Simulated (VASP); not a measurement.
# Be (P6_3/mmc) in VASP: single point with PBE

Aim: the single point of Be with PBE.

All numbers are computed with VASP 6.6.1; they aren't measurements. Logs are shortened: lines on timing, memory, paths and dates and some standing lists are left out, and cuts for length are marked.

## (1) The cell of the first run

The structure is hexagonal, space group P6_3/mmc (No. 194). Conventional cell: a = 2.231 Å, b = 2.231 Å, c = 3.709 Å, α = 90.00°, β = 90.00°, γ = 120.00°. Within 2.9 Å of Be (site symmetry -6m2) lie 12 Be at 2.23 to 2.26 Å.

## (2) Single point, PBE (strain -0.030 along x and y, +0.030 along z)

Input file INCAR:

```
SYSTEM = Be
PREC = Accurate
ENCUT = 600
EDIFF = 1E-6
ISMEAR = 0
SIGMA = 0.15
LREAL = .FALSE.
LASPH = .TRUE.
NELM = 120
ALGO = Normal
ISIF = 2
LWAVE = .FALSE.
LCHARG = .TRUE.
GGA = PE
LELF = .TRUE.
LVHAR = .TRUE.
NBANDS = 9
GGA_COMPAT = .FALSE.
```

Input file KPOINTS:

```
Automatic mesh
0
G
  24 24 14
  0 0 0
```

Input file POSCAR:

```
Be
1.0
    2.2305169254      0.0000000000      0.0000000000
   -1.1152584627      1.9316843209      0.0000000000
    0.0000000000      0.0000000000      3.7089270000
Be
2
Direct
    0.3333333333      0.6666666667      0.2500000000
    0.6666666667      0.3333333333      0.7500000000
```

Potentials or basis: VASP PAW PBE potentials, release 64 (Be).

Launch:

```bash
$ cat potpaw_PBE.64/Be/POTCAR > POTCAR
$ mpirun -np 1 vasp_std > vasp.out
```

OUTCAR:

```text
SYSTEM = Be
   PREC = Accurate
   ENCUT = 600
   EDIFF = 1E-6
   ISMEAR = 0
   LREAL = .FALSE.
   LASPH = .TRUE.
   NELM = 120
   ISIF = 2
   GGA = PE

 ion  position               nearest neighbor table
   1  0.333  0.667  0.250-   2 2.26   2 2.26   2 2.26   2 2.26   2 2.26   2 2.26
   2  0.667  0.333  0.750-   1 2.26   1 2.26   1 2.26   1 2.26   1 2.26   1 2.26

  LATTYP: Found a hexagonal cell.
 ALAT       =     2.2305169254
 C/A-ratio  =     1.6628105161

  Lattice vectors:

 A1 = (   2.2305169254,   0.0000000000,   0.0000000000)
 A2 = (  -1.1152584627,   1.9316843209,   0.0000000000)
 A3 = (   0.0000000000,   0.0000000000,   3.7089270000)

Analysis of symmetry for initial positions (statically):
=====================================================================
 Subroutine PRICEL returns:
 Original cell was already a primitive cell.

 Routine SETGRP: Setting up the symmetry group for a
 hexagonal supercell.

 Subroutine GETGRP returns: Found 24 space group operations
 (whereof 12 operations were pure point group operations)
 out of a pool of 24 trial point group operations.

The static configuration has the point symmetry D_3d.
 The point group associated with its full space group is D_6h.

Analysis of symmetry for dynamics (positions and initial velocities):
=====================================================================
 Subroutine PRICEL returns:
 Original cell was already a primitive cell.

 Routine SETGRP: Setting up the symmetry group for a
 hexagonal supercell.

 Subroutine GETGRP returns: Found 24 space group operations
 (whereof 12 operations were pure point group operations)
 out of a pool of 24 trial point group operations.

The dynamic configuration has the point symmetry D_3d.
 The point group associated with its full space group is D_6h.

 Subroutine INISYM returns: Found 24 space group operations
 (whereof 12 operations are pure point group operations),
 and found     1 'primitive' translations

----------------------------------------------------------------------------------------

                                     Primitive cell

  volume of cell :      15.9805

  direct lattice vectors                    reciprocal lattice vectors
     2.230516925  0.000000000  0.000000000     0.448326569  0.258841465  0.000000000
    -1.115258463  1.931684321  0.000000000     0.000000000  0.517682930  0.000000000
     0.000000000  0.000000000  3.708927000     0.000000000  0.000000000  0.269619758

[... 88 lines left out ...]
   NFREE  =      0    steps in history (QN), initial steepest desc. (CG)
   ISIF   =      2    stress and relaxation
   ISYM   =      2    0-nonsym 1-usesym 2-fastsym
   POTIM  = 0.5000    time-step for ionic-motion
   TEBEG  =    0.0;   TEEND  =   0.0 temperature during run
   PSTRESS=    0.0 pullay stress
   NELECT =       4.0000    total number of electrons
   NUPDOWN=      -1.0000    fix difference up-down
   EMIN   =  10.00;   EMAX   =-10.00  energy-range for DOS
   EFERMI =   0.00;   METHOD = LEGACY
   ISMEAR =     0;   SIGMA  =   0.15  broadening in eV -4-tet -1-fermi 0-gaus
   EFERMI_NEDOS =   21; number of points for ismear=-14 and -15
   IALGO  =     38    algorithm
   IMIX   =      4    mixing-type and parameters
     AMIX     =   0.40;   BMIX     =  1.00
     AMIX_MAG =   1.60;   BMIX_MAG =  1.00
  volume/ion in A,a.u.               =       7.99        53.92
  Fermi-wavevector in a.u.,A,eV,Ry     =   1.031727  1.949682 14.482869  1.064461
  Thomas-Fermi vector in A             =   2.165890
   LORBIT       =      0    0 simple, 1 ext, 2 COOP (PROOUT), +10 PAW based schemes
   GGA     = PE    functional components
   LHFCALC =     F    Hartree Fock is set to
   AEXX    =    0.0000 exact exchange contribution
   IVDW    =     0    specifies the selected vdW correction
   LEPSILON=     F    determine dielectric tensor
   LRPA    =     F    only Hartree local field effects (RPA)
 non-spin polarized calculation
 Gauss-broadening in eV      SIGMA  =   0.15
  energy-cutoff  :      600.00
  volume of cell :       15.98
 maximum number of plane-waves:       554
 NGX is ok and might be reduce to    18

 number of electron       4.0000000 magnetization

 Free energy of the ion-electron system (eV)
  ---------------------------------------------------
  ext. energy  EPLUGINS =         0.00000000
  ---------------------------------------------------
  free energy    TOTEN  =        -7.49745820 eV

  energy without entropy =       -7.49465503  energy(sigma->0) =       -7.49605661

 E-fermi :   7.0961     XC(G=0): -10.5721

 val. band max:        7.0669321310   @ k =   0.2083   0.2083   0.0000
 cond. band min:       7.1018348611   @ k =   0.3333   0.2917   0.1429
 fundamental gap:      0.0349027301
 Fermi energy:         7.0961436714

 k-point     1 :       0.0000    0.0000    0.0000
  band No.  band energies     occupation
      1      -4.3555      2.00000
      2       2.0614      2.00000
      3       7.1046      0.93671
      4      23.9016      0.00000
      5      23.9016      0.00000
      6      26.3220      0.00000
      7      26.4260      0.00000
      8      26.4260      0.00000
      9      34.1909      0.00000
[... 265 lines left out ...]
 k-point    24 :       0.4583    0.0417    0.0000
  band No.  band energies     occupation
      1       2.0367      2.00000
      2       4.2345      2.00000
      3      10.3426      0.00000
      4      12.9866      0.00000
      5      13.4830      0.00000
      6      15.6499      0.00000
      7      17.9782      0.00000
      8      23.6283      0.00000
      9      27.4658      0.00000

 [... further k-points ...]

------------------------ aborting loop because EDIFF is reached ----------------------------------------

  FORCE on cell =-STRESS in cart. coord.  units (eV):
  Direction    XX          YY          ZZ          XY          YZ          ZX
  --------------------------------------------------------------------------------------
  -------------------------------------------------------------------------------------
  Total        0.4888516      0.4888516     -1.3451056      0.0000000      0.0000000      0.0000000
  in kB       49.0114583     49.0114583   -134.8580861      0.0000000      0.0000000      0.0000000
  external PRESSURE =     -12.2783898 kB  Pullay stress =       0.0000000 kB

 VOLUME and BASIS-vectors are now :
 -----------------------------------------------------------------------------
  energy-cutoff  :      600.00
  volume of cell :       15.98
      direct lattice vectors                 reciprocal lattice vectors
     2.230516925  0.000000000  0.000000000     0.448326569  0.258841465  0.000000000
    -1.115258463  1.931684321  0.000000000     0.000000000  0.517682930  0.000000000
     0.000000000  0.000000000  3.708927000     0.000000000  0.000000000  0.269619758

 POSITION                                       TOTAL-FORCE (eV/Angst)
 -----------------------------------------------------------------------------------
     -0.00000      1.28779      0.92723        -0.000000      0.000000      0.000000
      1.11526      0.64389      2.78170         0.000000     -0.000000      0.000000
 -----------------------------------------------------------------------------------
    total drift:                                0.000000     -0.000000      0.000000

  FREE ENERGIE OF THE ION-ELECTRON SYSTEM (eV)
  ---------------------------------------------------
  free  energy   TOTEN  =        -7.4974581957 eV

  energy  without entropy=       -7.4946550276  energy(sigma->0) =       -7.49605661
```

stdout:

```text
POSCAR found type information on POSCAR Be
 POSCAR found :  1 types and       2 ions
 scaLAPACK will be used
 LDA part: xc-table for (Slater+PW92), standard interpolation
 POSCAR, INCAR and KPOINTS ok, starting setup
 FFT: planning ... GRIDC
 FFT: planning ... GRID_SOFT
 FFT: planning ... GRID
 WAVECAR not read
 entering main loop
```

It took 52 s on 1 thread of Intel Xeon 8481C, shared host; peak memory 0.18 GiB.

Results:

| Quantity | Value |
| --- | --- |
| Free energy | -7.4975 eV |
| Pressure | -1.2 GPa |
| Band gap on the k mesh | zero (bands 2 and 3 overlap by 1.71 eV) |

Levels at points of the mesh, in eV from the Fermi level:
| k point | band 1 | band 2 | band 3 | band 4 | band 5 | band 6 | band 7 |
| --- | --- | --- | --- | --- | --- | --- | --- |
| (0.00, 0.00, 0.00) | -11.45 | -5.03 | 0.01 | 16.81 | 16.81 | 19.23 | 19.33 |
| (0.50, 0.00, 0.00) | -4.95 | -3.07 | 3.40 | 5.93 | 6.12 | 9.50 | 10.06 |
| (0.00, 0.00, 0.50) | -9.44 | -9.44 | 8.91 | 8.91 | 18.22 | 18.22 | 18.22 |
| (0.50, 0.00, 0.50) | -3.67 | -3.67 | 1.56 | 1.56 | 12.41 | 12.41 | 14.11 |

Caveat: the cell differs from its parent crystal (strain -0.030 along x and y, +0.030 along z); the stress differs along the axes, from -13 to 5 GPa.

The gap in the log of VASP goes by the Fermi energy; the results here count the filled bands.